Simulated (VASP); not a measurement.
# GaN in VASP: single point with PBE+D3(BJ)

Aim: the single point of GaN with PBE+D3(BJ).

All numbers are computed with VASP 6.6.1; they aren't measurements. Logs are shortened: lines on timing, memory, paths and dates and some standing lists are left out, and cuts for length are marked.

## (1) The cell of the first run

The cell holds a slab with vacuum, 2 atoms: a = 3.207 Å, b = 3.207 Å, c = 21.320 Å, α = 90.00°, β = 90.00°, γ = 120.00°.

## (2) Single point, PBE+D3(BJ)

The input, INCAR:

```
SYSTEM = GaN
PREC     = Accurate       ! precision mode
ENCUT    = 520            ! plane-wave cutoff, eV
EDIFF    = 1E-6           ! SCF threshold, eV
ISMEAR   = 0              ! smearing method
SIGMA    = 0.04           ! smearing width, eV
LREAL    = .FALSE.        ! projectors in reciprocal space
LASPH    = .TRUE.         ! aspherical terms in the spheres
NELM     = 120            ! most SCF steps
ALGO     = Normal         ! electronic algorithm
ISIF     = 2              ! what is computed and relaxed
LWAVE    = .FALSE.        ! write WAVECAR
LCHARG   = .FALSE.        ! write CHGCAR
LDIPOL   = .TRUE.       
IDIPOL   = 3            
DIPOL    = 0.5 0.5 0.643
GGA      = PE             ! functional
IVDW     = 12             ! dispersion correction
NBANDS   = 16             ! bands
GGA_COMPAT= .FALSE.      
NELMDL   = -8
```

The input, KPOINTS:

```
Automatic mesh
0
G
  12 12 1
  0 0 0
```

The input, POSCAR:

```
GaN
1.0
    3.2065016676      0.0000000000      0.0000000000
   -1.6032508338      2.7769119014      0.0000000000
    0.0000000000      0.0000000000     21.3200000000
Ga N
1 1
Direct
    0.3333333333      0.6666666667      0.6416348966
    0.0000000000      0.0000000000      0.6440478836
```

Potentials or basis: VASP PAW PBE potentials, release 64 (Ga_d, N).

On the command line:

```console
cat potpaw_PBE.64/Ga_d/POTCAR potpaw_PBE.64/N/POTCAR > POTCAR
mpirun -np 1 vasp_std > vasp.out
```

OUTCAR:

```text
SYSTEM = GaN
   PREC = Accurate
   ENCUT = 520
   EDIFF = 1E-6
   ISMEAR = 0
   LREAL = .FALSE.
   LASPH = .TRUE.
   NELM = 120
   ISIF = 2
   GGA = PE
   IVDW = 12
   NELMDL = -8
 IVDW          = 12

 ion  position               nearest neighbor table
   1  0.333  0.667  0.642-   2 1.85   2 1.85   2 1.85
   2  0.000  0.000  0.644-   1 1.85   1 1.85   1 1.85

  LATTYP: Found a hexagonal cell.
 ALAT       =     3.2065016676
 C/A-ratio  =     6.6489907725

  Lattice vectors:

 A1 = (   3.2065016676,   0.0000000000,   0.0000000000)
 A2 = (  -1.6032508338,   2.7769119014,   0.0000000000)
 A3 = (   0.0000000000,   0.0000000000,  21.3200000000)

Analysis of symmetry for initial positions (statically):
=====================================================================
 Subroutine PRICEL returns:
 Original cell was already a primitive cell.

 Routine SETGRP: Setting up the symmetry group for a
 hexagonal supercell.

 Subroutine GETGRP returns: Found  6 space group operations
 (whereof  6 operations were pure point group operations)
 out of a pool of 24 trial point group operations.

The static configuration has the point symmetry C_3v.

Analysis of symmetry for dynamics (positions and initial velocities):
=====================================================================
 Subroutine PRICEL returns:
 Original cell was already a primitive cell.

 Routine SETGRP: Setting up the symmetry group for a
 hexagonal supercell.

 Subroutine GETGRP returns: Found  6 space group operations
 (whereof  6 operations were pure point group operations)
 out of a pool of 24 trial point group operations.

The dynamic configuration has the point symmetry C_3v.

 Subroutine INISYM returns: Found  6 space group operations
 (whereof  6 operations are pure point group operations),
 and found     1 'primitive' translations

----------------------------------------------------------------------------------------

                                     Primitive cell

  volume of cell :     189.8370

  direct lattice vectors                    reciprocal lattice vectors
     3.206501668  0.000000000  0.000000000     0.311866359  0.180056126  0.000000000
    -1.603250834  2.776911901  0.000000000     0.000000000  0.360112253  0.000000000
     0.000000000  0.000000000 21.320000000     0.000000000  0.000000000  0.046904315

  length of vectors
     3.206501668  3.206501668 21.320000000     0.360112253  0.360112253  0.046904315

  position of ions in fractional coordinates (direct lattice)
     0.333333333  0.666666667  0.641634897
     0.000000000  0.000000000  0.644047884

  ion indices of the primitive-cell ions
   primitive index   ion index
                 1           1
                 2           2

----------------------------------------------------------------------------------------

 KPOINTS: Automatic mesh

Automatic generation of k-mesh.
 Grid dimensions read from file:
 generate k-points for:   12   12    1

 Generating k-lattice:

  Cartesian coordinates                     Fractional coordinates (reciprocal lattice)
     0.025988863  0.015004677  0.000000000     0.083333333  0.000000000  0.000000000
     0.000000000  0.030009354  0.000000000     0.000000000  0.083333333  0.000000000
     0.000000000  0.000000000  0.046904315     0.000000000  0.000000000  1.000000000

  Length of vectors
     0.030009354  0.030009354  0.046904315

  Shift w.r.t. Gamma in fractional coordinates (k-lattice)
     0.000000000  0.000000000  0.000000000

 Subroutine IBZKPT returns following result:
 ===========================================

 Found     19 irreducible k-points:

 Following reciprocal coordinates:
            Coordinates               Weight
  0.000000  0.000000  0.000000      1.000000
  0.083333  0.000000  0.000000      6.000000
  0.166667  0.000000  0.000000      6.000000
  0.250000  0.000000  0.000000      6.000000
  0.333333  0.000000  0.000000      6.000000
  0.416667  0.000000  0.000000      6.000000
[... 11 lines left out ...]
  0.333333  0.250000  0.000000     12.000000
  0.333333  0.333333  0.000000      2.000000
   k-points           NKPTS =     19   k-points in BZ     NKDIM =     19   number of bands    NBANDS=     16
   number of dos      NEDOS =    301   number of ions     NIONS =      2
   total plane-waves  NPLWV =  92160
   dimension x,y,z NGX =    24 NGY =   24 NGZ =  160
   dimension x,y,z NGXF=    48 NGYF=   48 NGZF=  320
   ions per type =               1   1
   NGX,Y,Z   is equivalent  to a cutoff of  12.44, 12.44, 12.48 a.u.
   NGXF,Y,Z  is equivalent  to a cutoff of  24.89, 24.89, 24.95 a.u.
 SYSTEM =  GaN
   PREC   = accura    normal or accurate (medium, high low for compatibility)
   ISTART =      0    job   : 0-new  1-cont  2-samecut
   ICHARG =      2    charge: 1-file 2-atom 10-const
   ISPIN  =      1    spin polarized calculation?
   LNONCOLLINEAR =      F non collinear calculations
   LSORBIT =      F    spin-orbit coupling
   LASPH  =      T    aspherical Exc in radial PAW
   ENCUT  =  520.0 eV  38.22 Ry    6.18 a.u.   5.96  5.96 39.64*2*pi/ulx,y,z
   NELM   =    120;   NELMIN=  2; NELMDL= -8     # of ELM steps
   EDIFF  = 0.1E-05   stopping-criterion for ELM
   LREAL  =      F    real-space projection
   EDIFFG = 0.1E-04   stopping-criterion for IOM
   NSW    =      0    number of steps for IOM
   IBRION =     -1    ionic relax: 0-MD 1-quasi-New 2-CG
   NFREE  =      0    steps in history (QN), initial steepest desc. (CG)
   ISIF   =      2    stress and relaxation
   ISYM   =      2    0-nonsym 1-usesym 2-fastsym
   POTIM  = 0.5000    time-step for ionic-motion
   TEBEG  =    0.0;   TEEND  =   0.0 temperature during run
   PSTRESS=    0.0 pullay stress
   NELECT =      18.0000    total number of electrons
   NUPDOWN=      -1.0000    fix difference up-down
   EMIN   =  10.00;   EMAX   =-10.00  energy-range for DOS
   EFERMI =   0.00;   METHOD = LEGACY
   ISMEAR =     0;   SIGMA  =   0.04  broadening in eV -4-tet -1-fermi 0-gaus
   EFERMI_NEDOS =   21; number of points for ismear=-14 and -15
   IALGO  =     38    algorithm
   IMIX   =      4    mixing-type and parameters
     AMIX     =   0.40;   BMIX     =  1.00
     AMIX_MAG =   1.60;   BMIX_MAG =  1.00
  volume/ion in A,a.u.               =      94.92       640.54
  Fermi-wavevector in a.u.,A,eV,Ry     =   0.746515  1.410709  7.582325  0.557285
  Thomas-Fermi vector in A             =   1.842355
   LORBIT       =      0    0 simple, 1 ext, 2 COOP (PROOUT), +10 PAW based schemes
   GGA     = PE    functional components
   LHFCALC =     F    Hartree Fock is set to
   AEXX    =    0.0000 exact exchange contribution
   IVDW    =    12    specifies the selected vdW correction
   LEPSILON=     F    determine dielectric tensor
   LRPA    =     F    only Hartree local field effects (RPA)
 non-spin polarized calculation
 Gauss-broadening in eV      SIGMA  =   0.04
  energy-cutoff  :      520.00
  volume of cell :      189.84
 maximum number of plane-waves:      5160
 NGX is ok and might be reduce to    24
   NGX = 11   NGY = 11   NGZ = 79

 dipolmoment           0.000000      0.000000     -0.000001 electrons x Angstroem

 number of electron      17.9999993 magnetization

 dipolmoment           0.000000      0.000000      0.015004 electrons x Angstroem

 Free energy of the ion-electron system (eV)
  ---------------------------------------------------
  ext. energy  EPLUGINS =         0.00000000
  ---------------------------------------------------
  free energy    TOTEN  =       -11.44991154 eV

  energy without entropy =      -11.44991154  energy(sigma->0) =      -11.44991154

 E-fermi :  -3.8196     XC(G=0):  -2.0771

 val. band max:       -4.0675419132   @ k =   0.3333   0.3333   0.0000
 cond. band min:      -1.8857548508   @ k =   0.0000   0.0000   0.0000
 fundamental gap:      2.1817870623
 Fermi energy:        -3.8195618329

 k-point     1 :       0.0000    0.0000    0.0000
  band No.  band energies     occupation
      1     -19.3431      2.00000
      2     -17.4211      2.00000
      3     -17.4211      2.00000
      4     -17.1786      2.00000
      5     -17.1786      2.00000
      6     -16.5126      2.00000
[... 8 lines left out ...]
     15       2.9587      0.00000
     16       3.3417      0.00000

 k-point     2 :       0.0833    0.0000    0.0000
  band No.  band energies     occupation
      1     -19.2901      2.00000
      2     -17.4250      2.00000
      3     -17.4016      2.00000
      4     -17.1871      2.00000
      5     -17.1798      2.00000
      6     -16.4749      2.00000
[... 8 lines left out ...]
     15       3.1122      0.00000
     16       3.4093      0.00000

 k-point     3 :       0.1667    0.0000    0.0000
  band No.  band energies     occupation
      1     -19.1495      2.00000
      2     -17.4290      2.00000
      3     -17.3474      2.00000
      4     -17.2101      2.00000
      5     -17.1829      2.00000
      6     -16.3566      2.00000
[... 8 lines left out ...]
     15       3.5362      0.00000
     16       3.6097      0.00000

 k-point     4 :       0.2500    0.0000    0.0000
  band No.  band energies     occupation
      1     -18.9727      2.00000
      2     -17.4183      2.00000
      3     -17.2721      2.00000
      4     -17.2408      2.00000
      5     -17.1866      2.00000
      6     -16.1424      2.00000
[... 8 lines left out ...]
     15       3.9405      0.00000
     16       4.0995      0.00000
[... 229 lines left out ...]
 k-point    17 :       0.2500    0.2500    0.0000
  band No.  band energies     occupation
      1     -18.6780      2.00000
      2     -17.4046      2.00000
      3     -17.2813      2.00000
      4     -17.2182      2.00000
      5     -17.1291      2.00000
      6     -15.3184      2.00000
[... 8 lines left out ...]
     15       5.4765      0.00000
     16       5.6861      0.00000

 k-point    18 :       0.3333    0.2500    0.0000
  band No.  band energies     occupation
      1     -18.6331      2.00000
      2     -17.3963      2.00000
      3     -17.2850      2.00000
      4     -17.2264      2.00000
      5     -17.1170      2.00000
      6     -15.0692      2.00000
[... 8 lines left out ...]
     15       6.3886      0.00000
     16       6.4814      0.00000

 k-point    19 :       0.3333    0.3333    0.0000
  band No.  band energies     occupation
      1     -18.6138      2.00000
      2     -17.3992      2.00000
      3     -17.2825      2.00000
      4     -17.2334      2.00000
      5     -17.1165      2.00000
      6     -14.9667      2.00000
[... 8 lines left out ...]
     15       7.1277      0.00000
     16       7.3803      0.00000

------------------------ aborting loop because EDIFF is reached ----------------------------------------

 vacuum level on the upper side and lower side of the slab       (xc-potential included)        -0.008        -0.308

 Edisp (eV)   -0.17714

 E8    (eV) :    -0.0752

  FORCE on cell =-STRESS in cart. coord.  units (eV):
  Direction    XX          YY          ZZ          XY          YZ          ZX
  --------------------------------------------------------------------------------------
  -------------------------------------------------------------------------------------
  Total      -0.06683    -0.06683    -0.02468     0.00000     0.00000    -0.00000
  in kB      -0.56407    -0.56407    -0.20828     0.00000     0.00000    -0.00000
  external pressure =       -0.45 kB  Pullay stress =        0.00 kB

 VOLUME and BASIS-vectors are now :
 -----------------------------------------------------------------------------
  energy-cutoff  :      520.00
  volume of cell :      189.84
      direct lattice vectors                 reciprocal lattice vectors
     3.206501668  0.000000000  0.000000000     0.311866359  0.180056126  0.000000000
    -1.603250834  2.776911901  0.000000000     0.000000000  0.360112253  0.000000000
     0.000000000  0.000000000 21.320000000     0.000000000  0.000000000  0.046904315

 POSITION                                       TOTAL-FORCE (eV/Angst)
 -----------------------------------------------------------------------------------
     -0.00000      1.85127     13.67966        -0.000000      0.000000      0.180158
      0.00000      0.00000     13.73110         0.000000     -0.000000     -0.180158
 -----------------------------------------------------------------------------------
    total drift:                               -0.000004      0.000004     -0.000152

  FREE ENERGIE OF THE ION-ELECTRON SYSTEM (eV)
  ---------------------------------------------------
  free  energy   TOTEN  =       -11.6270532248 eV

  energy  without entropy=      -11.6270532248  energy(sigma->0) =      -11.62705322

 vacuum level on the upper side and lower side of the slab         1.232         0.926
```

Run time: 2.2 min. Hardware: 1 thread of AMD EPYC (Zen 3), shared host; peak memory 0.28 GiB.

What came out:

* Free energy: -11.6271 eV
* Largest force: 0.180 eV/Å
* Band gap on the k mesh: 2.18 eV (least direct gap 2.47 eV)
* Dispersion energy per atom: -0.089 eV

Forces in eV/Å, atoms in the order of the input:
```
Ga   0.000  0.000  0.180
N    0.000  0.000 -0.180
```
